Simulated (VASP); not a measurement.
A run of VASP 6.6.1:

File INCAR:

```
SYSTEM = Sb
ALGO = Normal
EDIFF = 1E-7
EDIFFG = -0.04
ENCUT = 500
GGA = PS
GGA_COMPAT = .FALSE.
IBRION = 2
ISIF = 3
ISMEAR = 0
LASPH = .TRUE.
LCHARG = .FALSE.
LREAL = .FALSE.
LWAVE = .FALSE.
NELM = 120
NELMIN = 4
NSW = 90
PREC = Accurate
SIGMA = 0.1
```

File KPOINTS:

```
k-points
0
G
  6 6 4
  0 0 0
```

The input POSCAR:

```
Sb
1.0
    4.9929089794      0.0000000000      0.0000000000
   -2.4964544897      4.3239860149      0.0000000000
    0.0000000000      0.0000000000      6.3466107769
Sb
4
Direct
    0.0000000000      0.0000000000      0.2500000000
    0.0000000000      0.0000000000      0.7500000000
    0.3333333333      0.6666666667      0.7500000000
    0.6666666667      0.3333333333      0.2500000000
```

Potentials or basis: VASP PAW PBE potentials, release 64 (Sb).

Run with:

```console
$ cat potpaw_PBE.64/Sb/POTCAR > POTCAR
$ mpirun -np 1 vasp_std > vasp.out
```

Hardware: 1 thread of AMD EPYC 7R13, on a shared host.

Task: Estimate the wall time of this run.

Result: Run time: 3.2 min on 1 thread of AMD EPYC 7R13 (shared host), peak memory 0.25 GiB. Counts: scf iterations 50, k points 21, ion steps 6.
